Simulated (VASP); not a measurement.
Here is a VASP 6.6.1 calculation.

Contents of INCAR:

```
ALGO = Normal ; EDIFF = 1E-6
ENCUT = 500 ; GGA = PE
GGA_COMPAT = False ; ISIF = 2
ISMEAR = 0 ; LASPH = True
LCHARG = False ; LREAL = False
LWAVE = False ; NBANDS = 12
NELM = 120 ; PREC = Accurate
SIGMA = 0.1
```

The input KPOINTS:

```
k-points
0
Gamma
  18 18 18
```

File POSCAR:

```
V
1.0
    0.0000000000      2.0885680970      2.0885680970
    2.0885680970      0.0000000000      2.0885680970
    2.0885680970      2.0885680970      0.0000000000
V
1
Direct
    0.0000000000      0.0000000000      0.0000000000
```

Potentials or basis: VASP PAW PBE potentials, release 64 (V_sv).

Command:

```sh
$ cat potpaw_PBE.64/V_sv/POTCAR > POTCAR
$ mpirun -np 1 vasp_std > vasp.out
```

Problem. Predict the band gap on the k mesh.

Solution. Zero (an odd number of electrons rules out a gap without spin polarisation).

Problem. Predict the pressure.

Solution. -27.7 GPa.

Caveat: the cell differs from its parent crystal (Nb replaced by V, lengths x 0.960, strained); the cell stands under tension.

Cost: the PBE single point behind this needed 34 s on one MPI rank of AMD EPYC 7R13 (Zen 3). The host was shared, so the time is rough.
